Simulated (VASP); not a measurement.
# SiO2 (P1) in VASP: a series of runs

Runs on SiO2. Level: LDA. Tasks: single point.

All numbers are computed with VASP 6.6.1; they aren't measurements. Logs are shortened: lines on timing, memory, paths and dates and some standing lists are left out, and cuts for length are marked.

### Step 1. The cell of the first run

The typed cell holds 6 atoms: a = 4.155 Å, b = 4.155 Å, c = 2.661 Å, α = 90.00°, β = 90.00°, γ = 90.00°.

### Step 2. Single point, LDA (atom 3 (O) moved by +0.116 Å along [0 1 0] and -0.580 Å along [0 0 1])

Contents of INCAR:

```
ALGO = Normal
EDIFF = 1E-6
ENCUT = 600
GGA = CA
GGA_COMPAT = F
ISIF = 2
ISMEAR = 0
LASPH = T
LCHARG = T
LELF = T
LREAL = F
LVHAR = T
LWAVE = F
NBANDS = 25
NELM = 120
PREC = Accurate
SIGMA = 0.05
```

Contents of KPOINTS:

```
k-points
0
Gamma
  6 6 8
```

Contents of POSCAR:

```
SiO2
1.0
    4.1548619926      0.0000000000      0.0000000000
    0.0000000000      4.1548619926      0.0000000000
    0.0000000000      0.0000000000      2.6614337312
Si O
2 4
Direct
    0.5000000000      0.5000000000      0.5000000000
    0.0000000000      0.0000000000      0.0000000000
    0.6944352006      0.7223542988     -0.2179276505
    0.1944352006      0.8055647994      0.5000000000
    0.3055647994      0.3055647994      0.0000000000
    0.8055647994      0.1944352006      0.5000000000
```

Potentials or basis: VASP PAW LDA potentials, release 64 (Si, O).

Launch:

```console
$ cat potpaw_LDA.64/Si/POTCAR potpaw_LDA.64/O/POTCAR > POTCAR
$ mpirun -np 1 vasp_std > vasp.out
```

OUTCAR:

```text
EDIFF = 1E-6
   ENCUT = 600
   GGA = CA
   ISIF = 2
   ISMEAR = 0
   LASPH = T
   LREAL = F
   NELM = 120
   PREC = Accurate

 ion  position               nearest neighbor table
   1  0.500  0.500  0.500-   3 1.44   5 1.75   5 1.75   6 1.80   4 1.80   3 2.27
   2  0.000  0.000  0.000-   4 1.75   6 1.75   4 1.75   6 1.75   5 1.80   3 1.81
   3  0.694  0.722  0.782-   1 1.44   2 1.81   1 2.27
   4  0.194  0.806  0.500-   2 1.75   2 1.75   1 1.80
   5  0.306  0.306  0.000-   1 1.75   1 1.75   2 1.80
   6  0.806  0.194  0.500-   2 1.75   2 1.75   1 1.80

  LATTYP: Found a simple tetragonal cell.
 ALAT       =     4.1548619926
 C/A-ratio  =     0.6405588768

  Lattice vectors:

 A1 = (   4.1548619926,   0.0000000000,   0.0000000000)
 A2 = (   0.0000000000,   4.1548619926,   0.0000000000)
 A3 = (   0.0000000000,   0.0000000000,   2.6614337312)

Analysis of symmetry for initial positions (statically):
=====================================================================
 Subroutine PRICEL returns:
 Original cell was already a primitive cell.

 Routine SETGRP: Setting up the symmetry group for a
 simple tetragonal supercell.

 Subroutine GETGRP returns: Found  1 space group operations
 (whereof  1 operations were pure point group operations)
 out of a pool of 16 trial point group operations.

The static configuration has the point symmetry C_1 .

Analysis of symmetry for dynamics (positions and initial velocities):
=====================================================================
 Subroutine PRICEL returns:
 Original cell was already a primitive cell.

 Routine SETGRP: Setting up the symmetry group for a
 simple tetragonal supercell.

 Subroutine GETGRP returns: Found  1 space group operations
 (whereof  1 operations were pure point group operations)
 out of a pool of 16 trial point group operations.

The dynamic configuration has the point symmetry C_1 .

 Subroutine INISYM returns: Found  1 space group operations
 (whereof  1 operations are pure point group operations),
 and found     1 'primitive' translations

----------------------------------------------------------------------------------------

                                     Primitive cell

  volume of cell :      45.9440

  direct lattice vectors                    reciprocal lattice vectors
     4.154861993  0.000000000  0.000000000     0.240681881  0.000000000  0.000000000
     0.000000000  4.154861993  0.000000000     0.000000000  0.240681881  0.000000000
     0.000000000  0.000000000  2.661433731     0.000000000  0.000000000  0.375737328

  length of vectors
     4.154861993  4.154861993  2.661433731     0.240681881  0.240681881  0.375737328

  position of ions in fractional coordinates (direct lattice)
     0.500000000  0.500000000  0.500000000
     0.000000000  0.000000000  0.000000000
     0.694435201  0.722354299  0.782072349
     0.194435201  0.805564799  0.500000000
     0.305564799  0.305564799  0.000000000
     0.805564799  0.194435201  0.500000000

  ion indices of the primitive-cell ions
   primitive index   ion index
                 1           1
                 2           2
                 3           3
                 4           4
                 5           5
                 6           6

----------------------------------------------------------------------------------------

 KPOINTS: k-points

Automatic generation of k-mesh.
 Grid dimensions read from file:
 generate k-points for:    6    6    8

 Generating k-lattice:

  Cartesian coordinates                     Fractional coordinates (reciprocal lattice)
     0.040113647  0.000000000  0.000000000     0.166666667  0.000000000  0.000000000
     0.000000000  0.040113647  0.000000000     0.000000000  0.166666667  0.000000000
     0.000000000  0.000000000  0.046967166     0.000000000  0.000000000  0.125000000

  Length of vectors
     0.040113647  0.040113647  0.046967166

  Shift w.r.t. Gamma in fractional coordinates (k-lattice)
     0.000000000  0.000000000  0.000000000

 Subroutine IBZKPT returns following result:
 ===========================================

 Found    148 irreducible k-points:

 Following reciprocal coordinates:
            Coordinates               Weight
  0.000000  0.000000  0.000000      1.000000
  0.166667  0.000000  0.000000      2.000000
  0.000000  0.166667  0.000000      2.000000
  0.333333  0.000000  0.000000      2.000000
  0.000000  0.333333  0.000000      2.000000
  0.500000  0.000000  0.000000      1.000000
[... 16 lines left out ...]
  0.000000  0.166667  0.125000      2.000000
 -0.166667  0.000000  0.125000      2.000000
 [... further k-points ...]
   k-points           NKPTS =    148   k-points in BZ     NKDIM =    148   number of bands    NBANDS=     25
   number of dos      NEDOS =    301   number of ions     NIONS =      6
   total plane-waves  NPLWV =  31104
   dimension x,y,z NGX =    36 NGY =   36 NGZ =   24
   dimension x,y,z NGXF=    72 NGYF=   72 NGZF=   48
   ions per type =               2   4
   NGX,Y,Z   is equivalent  to a cutoff of  14.40, 14.40, 14.99 a.u.
   NGXF,Y,Z  is equivalent  to a cutoff of  28.81, 28.81, 29.98 a.u.
 SYSTEM =  unknown system
   PREC   = accura    normal or accurate (medium, high low for compatibility)
   ISTART =      0    job   : 0-new  1-cont  2-samecut
   ICHARG =      2    charge: 1-file 2-atom 10-const
   ISPIN  =      1    spin polarized calculation?
   LNONCOLLINEAR =      F non collinear calculations
   LSORBIT =      F    spin-orbit coupling
   LASPH  =      T    aspherical Exc in radial PAW
   ENCUT  =  600.0 eV  44.10 Ry    6.64 a.u.   8.30  8.30  5.32*2*pi/ulx,y,z
   NELM   =    120;   NELMIN=  2; NELMDL= -5     # of ELM steps
   EDIFF  = 0.1E-05   stopping-criterion for ELM
   LREAL  =      F    real-space projection
   EDIFFG = 0.1E-04   stopping-criterion for IOM
   NSW    =      0    number of steps for IOM
   IBRION =     -1    ionic relax: 0-MD 1-quasi-New 2-CG
   NFREE  =      0    steps in history (QN), initial steepest desc. (CG)
   ISIF   =      2    stress and relaxation
   ISYM   =      2    0-nonsym 1-usesym 2-fastsym
   POTIM  = 0.5000    time-step for ionic-motion
   TEBEG  =    0.0;   TEEND  =   0.0 temperature during run
   PSTRESS=    0.0 pullay stress
   NELECT =      32.0000    total number of electrons
   NUPDOWN=      -1.0000    fix difference up-down
   EMIN   =  10.00;   EMAX   =-10.00  energy-range for DOS
   EFERMI =   0.00;   METHOD = LEGACY
   ISMEAR =     0;   SIGMA  =   0.05  broadening in eV -4-tet -1-fermi 0-gaus
   EFERMI_NEDOS =   21; number of points for ismear=-14 and -15
   IALGO  =     38    algorithm
   IMIX   =      4    mixing-type and parameters
     AMIX     =   0.40;   BMIX     =  1.00
     AMIX_MAG =   1.60;   BMIX_MAG =  1.00
  volume/ion in A,a.u.               =       7.66        51.67
  Fermi-wavevector in a.u.,A,eV,Ry     =   1.451160  2.742294 28.652025  2.105864
  Thomas-Fermi vector in A             =   2.568689
   LORBIT       =      0    0 simple, 1 ext, 2 COOP (PROOUT), +10 PAW based schemes
   GGA     = CA    functional components
   LHFCALC =     F    Hartree Fock is set to
   AEXX    =    0.0000 exact exchange contribution
   IVDW    =     0    specifies the selected vdW correction
   LEPSILON=     F    determine dielectric tensor
   LRPA    =     F    only Hartree local field effects (RPA)
 non-spin polarized calculation
 Gauss-broadening in eV      SIGMA  =   0.05
  energy-cutoff  :      600.00
  volume of cell :       45.94
 maximum number of plane-waves:      1556
 NGX is ok and might be reduce to    36
   NGX = 17   NGY = 17   NGZ = 11

 number of electron      31.9999997 magnetization

 Free energy of the ion-electron system (eV)
  ---------------------------------------------------
  ext. energy  EPLUGINS =         0.00000000
  ---------------------------------------------------
  free energy    TOTEN  =       -49.16879354 eV

  energy without entropy =      -49.16879354  energy(sigma->0) =      -49.16879354

 E-fermi :   8.9281     XC(G=0): -12.7692

 val. band max:        8.7008104685   @ k =   0.0000   0.0000   0.0000
 cond. band min:      13.0718022797   @ k =   0.0000   0.0000   0.0000
 fundamental gap:      4.3709918112
 Fermi energy:         8.9281094859

 k-point     1 :       0.0000    0.0000    0.0000
  band No.  band energies     occupation
      1     -14.3574      2.00000
      2     -10.7986      2.00000
      3     -10.4419      2.00000
      4      -9.9865      2.00000
      5      -2.8030      2.00000
      6       0.8994      2.00000
[... 17 lines left out ...]
     24      22.2548      0.00000
     25      23.2105      0.00000

 k-point     2 :       0.1667    0.0000    0.0000
  band No.  band energies     occupation
      1     -14.2047      2.00000
      2     -11.2355      2.00000
      3     -10.5342      2.00000
      4      -9.7209      2.00000
      5      -2.6223      2.00000
      6       0.6672      2.00000
[... 17 lines left out ...]
     24      21.9073      0.00000
     25      22.9300      0.00000

 k-point     3 :       0.0000    0.1667    0.0000
  band No.  band energies     occupation
      1     -14.2065      2.00000
      2     -11.2645      2.00000
      3     -10.4704      2.00000
      4      -9.7486      2.00000
      5      -2.6245      2.00000
      6       0.5587      2.00000
[... 552 lines left out ...]
 k-point    23 :       0.0000    0.1667    0.1250
  band No.  band energies     occupation
      1     -14.0106      2.00000
      2     -11.1038      2.00000
      3     -10.3872      2.00000
      4      -9.7469      2.00000
      5      -2.4829      2.00000
      6       0.7366      2.00000
[... 17 lines left out ...]
     24      21.6366      0.00000
     25      22.4184      0.00000

 k-point    24 :      -0.1667    0.0000    0.1250
  band No.  band energies     occupation
      1     -14.0025      2.00000
      2     -11.1617      2.00000
      3     -10.4295      2.00000
      4      -9.6257      2.00000
      5      -2.5512      2.00000
      6       0.6305      2.00000
[... 17 lines left out ...]
     24      22.1987      0.00000
     25      22.4821      0.00000

 [... further k-points ...]

------------------------ aborting loop because EDIFF is reached ----------------------------------------

  FORCE on cell =-STRESS in cart. coord.  units (eV):
  Direction    XX          YY          ZZ          XY          YZ          ZX
  --------------------------------------------------------------------------------------
  -------------------------------------------------------------------------------------
  Total        7.8507721      8.4449984      2.7890740      5.0757007      1.1608320      1.2642031
  in kB      273.7751924    294.4972818     97.2616781    177.0018154     40.4809882     44.0857851
  external PRESSURE =     221.8447174 kB  Pullay stress =       0.0000000 kB

 VOLUME and BASIS-vectors are now :
 -----------------------------------------------------------------------------
  energy-cutoff  :      600.00
  volume of cell :       45.94
      direct lattice vectors                 reciprocal lattice vectors
     4.154861993  0.000000000  0.000000000     0.240681881  0.000000000  0.000000000
     0.000000000  4.154861993  0.000000000     0.000000000  0.240681881  0.000000000
     0.000000000  0.000000000  2.661433731     0.000000000  0.000000000  0.375737328

 POSITION                                       TOTAL-FORCE (eV/Angst)
 -----------------------------------------------------------------------------------
      2.07743      2.07743      1.33072        -5.536942     -6.033656     -4.479378
      0.00000      0.00000      0.00000        -0.196592     -0.234826     -0.567481
      2.88528      3.00128      2.08143         5.030971      4.057428      9.255845
      0.80785      3.34701      1.33072        -0.121957      0.122844     -2.152661
      1.26958      1.26958      0.00000         0.626031      0.604091      0.059564
      3.34701      0.80785      1.33072         0.198488      1.484119     -2.115889
 -----------------------------------------------------------------------------------
    total drift:                               -0.000457     -0.000333     -0.000741

  FREE ENERGIE OF THE ION-ELECTRON SYSTEM (eV)
  ---------------------------------------------------
  free  energy   TOTEN  =       -49.1687935450 eV

  energy  without entropy=      -49.1687935450  energy(sigma->0) =      -49.16879354
```

Run time: 4 min. Hardware: 1 thread of Intel Xeon 8259CL, shared host; peak memory 0.26 GiB.

What came out:

- Free energy: -49.1688 eV
- Pressure: 22.2 GPa
- Largest force: 11.289 eV/Å
- Band gap on the k mesh: 4.37 eV

Forces on the atoms (eV/Å):
```
Si  -5.537 -6.034 -4.479
Si  -0.197 -0.235 -0.567
O    5.031  4.057  9.256
O   -0.122  0.123 -2.153
O    0.626  0.604  0.060
O    0.198  1.484 -2.116
```

Stress tensor (GPa, compression positive):
```
27.38 17.70  4.41
17.70 29.45  4.05
 4.41  4.05  9.73
```

Caveat: the cell differs from its parent crystal (atom 3 (O) moved by +0.116 Å along [0 1 0] and -0.580 Å along [0 0 1]); the cell stands under pressure; forces of over 1 eV/Å act on the atoms, so gaps and moduli don't describe the material at rest. A k mesh can miss the band edges.

### Step 3. Single point, LDA (atom 3 (O) moved by +0.116 Å along [0 1 0] and -0.348 Å along [0 0 1])

Contents of INCAR:

```
SYSTEM = SiO2
  ALGO = Normal
  EDIFF = 1E-6
  ENCUT = 600
  GGA = CA
  GGA_COMPAT = .FALSE.
  ISIF = 2
  ISMEAR = 0
  LASPH = .TRUE.
  LCHARG = .FALSE.
  LREAL = .FALSE.
  LWAVE = .FALSE.
  NBANDS = 25
  NELM = 120
  PREC = Accurate
  SIGMA = 0.05
```

Contents of KPOINTS:

```
k-points
0
G
  6 6 8
  0 0 0
```

POSCAR: that of step 2 with these lines changed.

```diff
@@ -10,3 +10,3 @@
     0.0000000000      0.0000000000      0.0000000000
-    0.6944352006      0.7223542988     -0.2179276505
+    0.6944352006      0.7223542988     -0.1307565903
     0.1944352006      0.8055647994      0.5000000000
```

Potentials or basis: VASP PAW LDA potentials, release 64 (Si, O).

Launch:

```console
$ cat potpaw_LDA.64/Si/POTCAR potpaw_LDA.64/O/POTCAR > POTCAR
$ mpirun -np 1 vasp_std > vasp.out
```

Wall time 3.9 min (1 thread of Intel Xeon 8259CL, shared host); peak memory 0.26 GiB.

Results (log left out):

| Property | Result |
| --- | --- |
| Free energy | -50.8817 eV |
| Pressure | 7.8 GPa |
| Largest force | 5.581 eV/Å |
| Band gap on the k mesh | 5.14 eV |

Forces in eV/Å, atoms in the order of the input:
```
Si  -1.487 -1.417 -2.320
Si   0.047  0.005 -0.320
O    0.878 -0.356  5.500
O    0.030  0.004 -1.451
O    0.481  0.475  0.031
O    0.051  1.289 -1.440
```

Stress tensor (GPa, compression positive):
```
9.30 5.91 1.09
5.91 8.28 0.49
1.09 0.49 5.75
```

Levels at points of the mesh, in eV from the valence-band top:
```tsv
k point	band 12	band 13	band 14	band 15	band 16	band 17	band 18	band 19	band 20	band 21
(0.00, 0.00, 0.00)	-3.35	-2.73	-1.04	-0.82	0.00	5.14	6.68	7.67	8.14	10.19
(0.50, 0.00, 0.00)	-4.13	-2.96	-2.44	-1.31	-0.97	6.67	7.36	8.22	8.93	10.76
(0.00, 0.50, 0.00)	-4.10	-2.99	-2.34	-1.31	-0.85	6.72	7.31	8.21	8.78	10.51
(0.50, 0.50, 0.00)	-3.63	-2.93	-2.61	-2.41	-2.16	6.57	7.39	8.79	9.60	11.51
(0.00, 0.00, 0.50)	-5.03	-4.02	-3.32	-2.64	-1.98	7.60	9.17	10.98	11.18	12.05
(0.50, 0.00, 0.50)	-3.83	-2.69	-2.47	-2.02	-1.66	7.33	8.64	9.49	9.67	10.96
(0.00, 0.50, 0.50)	-3.86	-2.87	-2.46	-2.04	-1.53	7.37	8.67	9.34	9.87	11.33
(0.50, 0.50, 0.50)	-4.24	-2.01	-1.79	-1.76	-1.66	6.15	7.04	10.07	10.47	11.09
```

Caveat: the cell differs from its parent crystal (atom 3 (O) moved by +0.116 Å along [0 1 0] and -0.348 Å along [0 0 1]); the cell stands under pressure; forces of over 1 eV/Å act on the atoms, so gaps and moduli don't describe the material at rest.

### Step 4. Single point, LDA (atom 3 (O) moved by -0.116 Å along [0 1 0] and -0.580 Å along [0 0 1])

Contents of INCAR:

```
SYSTEM = SiO2
ALGO = Normal
EDIFF = 1E-6
ENCUT = 600
GGA = CA
GGA_COMPAT = .False.
ISIF = 2
ISMEAR = 0
LASPH = .True.
LCHARG = .False.
LREAL = .False.
LWAVE = .False.
NBANDS = 25
NELM = 120
PREC = Accurate
SIGMA = 0.05
```

Contents of KPOINTS:

```
k-points
0
Gamma
  6 6 8
  0 0 0
```

POSCAR: that of step 3 with these lines changed.

```diff
@@ -10,3 +10,3 @@
     0.0000000000      0.0000000000      0.0000000000
-    0.6944352006      0.7223542988     -0.1307565903
+    0.6944352006      0.6665161024     -0.2179276505
     0.1944352006      0.8055647994      0.5000000000
```

Launch:

```console
$ cat potpaw_LDA.64/Si/POTCAR potpaw_LDA.64/O/POTCAR > POTCAR
$ mpirun -np 1 vasp_std > vasp.out
```

Run time: 4.4 min. Hardware: 1 thread of Intel Xeon 8259CL, shared host; peak memory 0.26 GiB.

Results (log left out):

```yaml
Free_energy: -46.9541 eV
Pressure: 42.2 GPa
Largest_force: 27.807 eV/Å
Band_gap_on_the_k_mesh: 4.73 eV
```

Forces on the atoms (eV/Å):
```
Si  -15.194 -13.419 -13.239
Si    0.016   0.051  -0.599
O    15.216  15.127  17.688
O    -0.100   0.153  -1.880
O    -0.199  -0.134   0.176
O     0.261  -1.777  -2.145
```

Stress tensor (GPa, compression positive):
```
53.26 33.74 28.56
33.74 45.85 25.95
28.56 25.95 27.63
```

Levels at points of the mesh, in eV from the valence-band top:
```
           k point  band 14  band 15  band 16  band 17  band 18  band 19
(0.00, 0.00, 0.00)    -0.97    -0.88     0.00     4.73     6.80     7.75
(0.50, 0.00, 0.00)    -2.54    -1.27    -0.97     6.07     6.39     8.29
(0.00, 0.50, 0.00)    -2.67    -1.29    -1.15     6.12     6.42     8.36
(0.50, 0.50, 0.00)    -2.62    -2.06    -1.83     5.96     6.37     8.68
(0.00, 0.00, 0.50)    -3.17    -2.48    -1.26     6.49     8.97     9.78
(0.50, 0.00, 0.50)    -2.56    -1.99    -1.39     6.67     8.45     9.64
(0.00, 0.50, 0.50)    -2.58    -2.07    -1.46     6.53     8.63     9.60
(0.50, 0.50, 0.50)    -1.93    -1.87    -1.47     6.60     6.81     9.19
```

Caveat: the cell differs from its parent crystal (atom 3 (O) moved by -0.116 Å along [0 1 0] and -0.580 Å along [0 0 1]); the cell stands under pressure; forces of over 1 eV/Å act on the atoms, so gaps and moduli don't describe the material at rest. A k mesh can miss the band edges.

### Step 5. Overview

```tsv
cell	gap on the mesh (eV)	pressure (GPa)	largest force (eV/Å)
as given, atomic positions A	4.37	22.2	11.29
as given, atomic positions B	5.14	7.8	5.58
as given, atomic positions C	4.73	42.2	27.81
```

Alike in all rows: task single point; level LDA; potentials or basis VASP PAW LDA potentials, release 64 (Si, O); no spin polarisation; k mesh 6 × 6 × 8; cutoff (eV) 600; smearing gaussian 0.05 eV.

Caveats: the cell stands under pressure; forces of over 1 eV/Å act on the atoms, so gaps and moduli don't describe the material at rest.

Total energies depend on the potentials used, so only differences within one code and one set of settings carry meaning.
